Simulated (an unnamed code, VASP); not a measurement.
## One calculation of W3C, two programs

```
W C
1.0
     2.73176    0.00000    0.00000
    -0.91059    2.57552    0.00000
     0.00000    0.00000   21.31585
W C
3 1
Direct
  0.50000 0.50000 0.18765
  0.00000 0.00000 0.28889
  0.50000 0.50000 0.39013
  0.50000 0.50000 0.49052
```

Alike in both runs: task single point; functional PBEsol; k mesh 10 × 10 × 1; occupations gaussian, width 0.1 eV; no spin polarisation.

|  | VASP | unnamed code |
| --- | --- | --- |
| version | VASP 6.6.1 | unnamed code |
| potentials or method | VASP PAW PBE potentials, release 64 (W_sv, C) | scalar-relativistic, plane waves, PAW |
| plane-wave cutoff (eV) | 520 | 420 |
| valence electrons in the cell | 46 | 46 |

```csv
,VASP,unnamed code,unnamed code less VASP
gap on the k mesh at the Fermi level (eV),none,none,-
rms of the force components (eV/Å),1.219,1.219,0.0000
```

VASP's potentials were made for PBE, not for PBEsol. Atom by atom the forces differ by 0.016 eV/Å (rms over components). A gap of «none» marks a metal or a gap that the smearing closes.

Spin-orbit coupling is off throughout.

Cost of the runs:

|  | VASP | unnamed code |
| --- | --- | --- |
| wall time | not given | 11 s |
| run on | 1 core | 1 thread |
| processor | Intel Xeon 8259CL | Intel Xeon Platinum 8375C (Ice Lake) |
| launch command | `mpirun -np 1 vasp_std > vasp.out` | `dft run input.yaml --threads 1 --pin off --max-ram 3072MiB --backend cpu --events-out ev --progress --plain --runs-dir out` |

Each run was timed once on a shared host, so it is rough. A time includes anything else that the run computed. The unnamed code was a development build. These times show the scale of the cost.
